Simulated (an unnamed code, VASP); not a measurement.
## Se: VASP beside the unnamed code

```xyz
3
Lattice="3.8152 0.0000 0.0000 -1.9076 3.3040 0.0000 0.0000 0.0000 5.0467" Properties=species:S:1:pos:R:3 pbc="T T T"
Se    0.9961    0.0000    1.6822
Se   -0.4980    0.8626    3.3644
Se    1.4096    2.4414    0.0000
```

Alike in both runs: task single point; functional PBEsol; dispersion D3(BJ); k mesh 12 × 12 × 8; occupations gaussian, width 0.03 eV; no spin polarisation.

```csv
,VASP,unnamed code
version,VASP 6.6.1,unnamed code
potentials or method,"VASP PAW PBE potentials, release 64 (Se)","scalar-relativistic, plane waves, PAW"
plane-wave cutoff (eV),520,420
valence electrons in the cell,18,48
```

|  | VASP | unnamed code | unnamed code less VASP |
| --- | --- | --- | --- |
| gap on the k mesh at the Fermi level (eV) | 0.21 | 0.22 | +0.010 |
| least direct gap on the mesh (eV) | 0.21 | 0.22 | +0.010 |
| pressure (GPa) | 5.0 | 4.8 | -0.26 |
| traceless stress, the component that is largest in VASP (GPa) | 1.54 | 1.44 | -0.102 |
| rms of the force components (eV/Å) | 0.221 | 0.201 | -0.0204 |

VASP's potentials were made for PBE, not for PBEsol. Atom by atom the forces differ by 0.020 eV/Å (rms over components). VASP's potentials hold 18 valence electrons a cell and the unnamed code's 48, so a difference there can come from the potentials and not from the codes.

Cost of the runs:

|  | VASP | unnamed code |
| --- | --- | --- |
| wall time | not given | 9.5 s |
| run on | 1 core | 1 thread |
| processor | AMD EPYC 9R45 (Zen 5) | Intel Xeon 6975P-C (Granite Rapids) |
| launch command | `mpirun -np 1 vasp_std > vasp.out` | `dft run input.yaml --threads 1 --pin off --max-ram 2048MiB --backend cpu --events-out ev --progress --plain --runs-dir out` |

Each time is that of a single run on a host shared with other jobs, which can slow it. A run may also have computed things that aren't shown. The unnamed code was a development build. These times show the scale of the cost.
